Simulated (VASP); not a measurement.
# CuO (C2/c) in VASP: single point with PBEsol+U

Aim: the single point of CuO with PBEsol+U.

Program: VASP 6.6.1. These are calculated values, not measurements. Logs are shortened: lines on timing, memory, paths and dates and some standing lists are left out, and cuts for length are marked.

## (1) The cell of the first run

It takes space group C2/c (No. 15, monoclinic). Conventional cell: a = 4.684 Å, b = 3.423 Å, c = 5.129 Å, α = 90.00°, β = 99.54°, γ = 90.00°. Within 2.6 Å of Cu (site symmetry -1) lie 4 O at 1.95 to 1.96 Å. O (site symmetry 2) has 6 Cu at 1.95 to 2.78 Å and 6 O at 2.62 to 2.90 Å within 3.0 Å.

## (2) Single point, PBEsol+U

The input, INCAR:

```
PREC = Accurate
ENCUT = 600
EDIFF = 1E-6
ISMEAR = 0
SIGMA = 0.05
LREAL = False
LASPH = True
NELM = 200
ALGO = Normal
ISIF = 2
LWAVE = False
LCHARG = False
LMAXMIX = 4
LDAU = True
LDAUTYPE = 2
LDAUL = 2 -1
LDAUU = 6 0
LDAUJ = 0 0
LDAUPRINT = 1
GGA = PS
NBANDS = 25
GGA_COMPAT = False
```

The input, KPOINTS:

```
Automatic mesh
0
Gamma
  8 8 5
```

The input, POSCAR:

```
CuO
1.0
    2.3418496200     -1.7112997200      0.0000000000
    2.3418496200      1.7112997200      0.0000000000
   -0.8500298600      0.0000000000      5.0578691900
Cu O
2 2
Direct
    0.0000000000      0.5000000000      0.0000000000
    0.5000000000      0.0000000000      0.5000000000
    0.5816000000      0.4184000000      0.2500000000
    0.4184000000      0.5816000000      0.7500000000
```

Potentials or basis: VASP PAW PBE potentials, release 64 (Cu, O).

Command:

```
> cat potpaw_PBE.64/Cu/POTCAR potpaw_PBE.64/O/POTCAR > POTCAR
> mpirun -np 1 vasp_std > vasp.out
```

OUTCAR:

```text
PREC = Accurate
   ENCUT = 600
   EDIFF = 1E-6
   ISMEAR = 0
   LREAL = False
   LASPH = True
   NELM = 200
   ISIF = 2
   GGA = PS

 ion  position               nearest neighbor table
   1  0.000  0.500  0.000-   3 1.95   4 1.95   4 1.96   3 1.96
   2  0.500  0.000  0.500-   4 1.95   3 1.95   4 1.96   3 1.96
   3  0.582  0.418  0.250-   2 1.95   1 1.95   2 1.96   1 1.96
   4  0.418  0.582  0.750-   1 1.95   2 1.95   2 1.96   1 1.96

  LATTYP: Found a base centered monoclinic cell.
 ALAT       =     4.6836992400
 B/A-ratio  =     0.7307470580
 C/A-ratio  =     1.0950319264
 COS(beta)  =    -0.1657365907

  Lattice vectors:

 A1 = (   2.3418496200,  -1.7112997200,   0.0000000000)
 A2 = (   2.3418496200,   1.7112997200,   0.0000000000)
 A3 = (  -0.8500298600,   0.0000000000,   5.0578691900)

Analysis of symmetry for initial positions (statically):
=====================================================================
 Subroutine PRICEL returns:
 Original cell was already a primitive cell.

 Routine SETGRP: Setting up the symmetry group for a
 base centered monoclinic supercell.

 Subroutine GETGRP returns: Found  4 space group operations
 (whereof  2 operations were pure point group operations)
 out of a pool of  4 trial point group operations.

The static configuration has the point symmetry S_2 .
 The point group associated with its full space group is C_2h.

Analysis of symmetry for dynamics (positions and initial velocities):
=====================================================================
 Subroutine PRICEL returns:
 Original cell was already a primitive cell.

 Routine SETGRP: Setting up the symmetry group for a
 base centered monoclinic supercell.

 Subroutine GETGRP returns: Found  4 space group operations
 (whereof  2 operations were pure point group operations)
 out of a pool of  4 trial point group operations.

The dynamic configuration has the point symmetry S_2 .
 The point group associated with its full space group is C_2h.

 Subroutine INISYM returns: Found  4 space group operations
[... 185 lines left out ...]
 -0.0066 -0.0772 -0.0021  0.8660  0.0310
  0.0026  0.0244 -0.0007  0.0310  0.9584

spin component  2

  0.9584 -0.0097 -0.0095 -0.0066  0.0026
 -0.0097  0.9105 -0.0008 -0.0772  0.0244
 -0.0095 -0.0008  0.9719 -0.0021 -0.0007
 -0.0066 -0.0772 -0.0021  0.8660  0.0310
  0.0026  0.0244 -0.0007  0.0310  0.9584

 occupancies and eigenvectors

  o =  0.7974  v = -0.0717 -0.5846 -0.0149 -0.7721  0.2381  0.0000  0.0000  0.0000  0.0000  0.0000      0.0000  0.0000  0.0000  0.0000  0.0000  0.0000  0.0000  0.0000  0.0000  0.0000
  o =  0.7974  v =  0.0000  0.0000  0.0000  0.0000  0.0000 -0.0717 -0.5846 -0.0149 -0.7721  0.2381      0.0000  0.0000  0.0000  0.0000  0.0000  0.0000  0.0000  0.0000  0.0000  0.0000
  o =  0.9536  v =  0.8719  0.1230  0.4406 -0.1684  0.0460  0.0000  0.0000  0.0000  0.0000  0.0000      0.0000  0.0000  0.0000  0.0000  0.0000  0.0000  0.0000  0.0000  0.0000  0.0000
  o =  0.9536  v =  0.0000  0.0000  0.0000  0.0000  0.0000  0.8719  0.1230  0.4406 -0.1684  0.0460      0.0000  0.0000  0.0000  0.0000  0.0000  0.0000  0.0000  0.0000  0.0000  0.0000
  o =  0.9672  v =  0.0169  0.3389 -0.2352 -0.4903 -0.7675  0.0000  0.0000  0.0000  0.0000  0.0000      0.0000  0.0000  0.0000  0.0000  0.0000  0.0000  0.0000  0.0000  0.0000  0.0000
  o =  0.9672  v =  0.0000  0.0000  0.0000  0.0000  0.0000  0.0169  0.3389 -0.2352 -0.4903 -0.7675      0.0000  0.0000  0.0000  0.0000  0.0000  0.0000  0.0000  0.0000  0.0000  0.0000
  o =  0.9695  v =  0.0000  0.0000  0.0000  0.0000  0.0000  0.0807 -0.6968  0.2240  0.3343 -0.5882      0.0000  0.0000  0.0000  0.0000  0.0000  0.0000  0.0000  0.0000  0.0000  0.0000
  o =  0.9695  v =  0.0807 -0.6968  0.2240  0.3343 -0.5882  0.0000  0.0000  0.0000  0.0000  0.0000      0.0000  0.0000  0.0000  0.0000  0.0000  0.0000  0.0000  0.0000  0.0000  0.0000
  o =  0.9775  v =  0.0000  0.0000  0.0000  0.0000  0.0000 -0.4773  0.2066  0.8367 -0.1524 -0.0783      0.0000  0.0000  0.0000  0.0000  0.0000  0.0000  0.0000  0.0000  0.0000  0.0000
  o =  0.9775  v = -0.4773  0.2066  0.8367 -0.1524 -0.0783  0.0000  0.0000  0.0000  0.0000  0.0000      0.0000  0.0000  0.0000  0.0000  0.0000  0.0000  0.0000  0.0000  0.0000  0.0000

 number of electron      33.9999983 magnetization

 Free energy of the ion-electron system (eV)
  ---------------------------------------------------
  ext. energy  EPLUGINS =         0.00000000
  ---------------------------------------------------
  free energy    TOTEN  =       -17.45291200 eV

  energy without entropy =      -17.45079797  energy(sigma->0) =      -17.45185498

 E-fermi :   4.9435     XC(G=0): -12.1101

 val. band max:        4.9410073594   @ k =   0.3750   0.0000  -0.0000
 cond. band min:       4.9622665227   @ k =  -0.3750   0.3750   0.4000
 fundamental gap:      0.0212591633
 Fermi energy:         4.9435333569

 k-point     1 :       0.0000    0.0000    0.0000
  band No.  band energies     occupation
      1     -14.5185      2.00000
      2     -13.1532      2.00000
      3      -3.1504      2.00000
      4      -0.7863      2.00000
      5      -0.5084      2.00000
      6       0.5215      2.00000
[... 661 lines left out ...]
     24      19.8580      0.00000
     25      20.5272      0.00000

 [... further k-points ...]

------------------------ aborting loop because EDIFF is reached ----------------------------------------

  FORCE on cell =-STRESS in cart. coord.  units (eV):
  Direction    XX          YY          ZZ          XY          YZ          ZX
  --------------------------------------------------------------------------------------
  -------------------------------------------------------------------------------------
  Total       -1.8037471     -1.1321010     -2.3535590      0.0000000      0.0000000      0.0619926
  in kB      -71.2858886    -44.7417630    -93.0150006      0.0000000      0.0000000      2.4500099
  external PRESSURE =     -69.6808841 kB  Pullay stress =       0.0000000 kB

 VOLUME and BASIS-vectors are now :
 -----------------------------------------------------------------------------
  energy-cutoff  :      600.00
  volume of cell :       40.54
      direct lattice vectors                 reciprocal lattice vectors
     2.341849620 -1.711299720  0.000000000     0.213506451 -0.292175587  0.035882078
     2.341849620  1.711299720  0.000000000     0.213506451  0.292175587  0.035882078
    -0.850029860  0.000000000  5.057869190     0.000000000  0.000000000  0.197711717

 POSITION                                       TOTAL-FORCE (eV/Angst)
 -----------------------------------------------------------------------------------
      1.17092      0.85565      0.00000         0.000000      0.000000      0.000000
      0.74591     -0.85565      2.52893         0.000000      0.000000      0.000000
      2.12934     -0.27928      1.26447         0.000000      0.284168      0.000000
      1.70433      0.27928      3.79340        -0.000000     -0.284168      0.000000
 -----------------------------------------------------------------------------------
    total drift:                                0.000000      0.000000     -0.000000

  FREE ENERGIE OF THE ION-ELECTRON SYSTEM (eV)
  ---------------------------------------------------
  free  energy   TOTEN  =       -17.4529119961 eV

  energy  without entropy=      -17.4507979662  energy(sigma->0) =      -17.45185498
```

OSZICAR:

```text
N       E                     dE             d eps       ncg     rms          rms(c)
DAV:   1     0.312062749585E+03    0.31206E+03   -0.18131E+04  4970   0.246E+03
DAV:   2     0.200131023768E+02   -0.29205E+03   -0.26825E+03  4787   0.425E+02
DAV:   3    -0.191977531565E+02   -0.39211E+02   -0.37124E+02  5444   0.168E+02
DAV:   4    -0.205415380818E+02   -0.13438E+01   -0.13359E+01  5610   0.327E+01
DAV:   5    -0.205680691348E+02   -0.26531E-01   -0.26519E-01  5769   0.431E+00    0.130E+01
DAV:   6    -0.189372041251E+02    0.16309E+01   -0.17892E+01  6829   0.129E+02    0.891E+00
DAV:   7    -0.174007637962E+02    0.15364E+01   -0.54055E+00  5816   0.820E+01    0.227E+00
DAV:   8    -0.174566308478E+02   -0.55867E-01   -0.67719E-01  5037   0.623E+00    0.142E+00
DAV:   9    -0.174518437931E+02    0.47871E-02   -0.36618E-02  8114   0.703E+00    0.141E-01
DAV:  10    -0.174527077590E+02   -0.86397E-03   -0.11683E-02  6123   0.120E+00    0.987E-02
DAV:  11    -0.174530383291E+02   -0.33057E-03   -0.13816E-03  7271   0.546E-01    0.866E-02
DAV:  12    -0.174529099388E+02    0.12839E-03   -0.23489E-04  7714   0.323E-01    0.168E-02
DAV:  13    -0.174529121254E+02   -0.21866E-05   -0.62704E-05  5070   0.658E-02    0.304E-03
DAV:  14    -0.174529119961E+02    0.12929E-06   -0.87595E-07  3305   0.230E-02
   1 F= -.17452912E+02 E0= -.17451855E+02  d E =-.211403E-02
```

Wall time 2.5 min (1 thread of Oxide Virtual Turin-like, shared host); peak memory 0.19 GiB.

Results:

```yaml
Free_energy: -17.4529 eV
Pressure: -7.0 GPa
Largest_force: 0.284 eV/Å
Band_gap_on_the_k_mesh: zero (bands 17 and 18 overlap by 0.63 eV)
```

Forces on the atoms (eV/Å):
```
Cu   0.000  0.000  0.000
Cu   0.000  0.000  0.000
O    0.000  0.284  0.000
O    0.000 -0.284  0.000
```

Eigenvalues of the final occupation matrices:
```tsv
site	spin	trace	eigenvalues
site 1 d	1	4.67	0.80 0.95 0.97 0.97 0.98
site 1 d	2	4.67	0.80 0.95 0.97 0.97 0.98
site 2 d	1	4.67	0.80 0.95 0.97 0.97 0.98
site 2 d	2	4.67	0.80 0.95 0.97 0.97 0.98
```

Caveat: the cell stands under tension; the PAW data sets were made with another functional, which shifts forces and pressure a little; U without spin polarisation on a metal has little footing.

The gap in the log of VASP goes by the Fermi energy; the results here count the filled bands.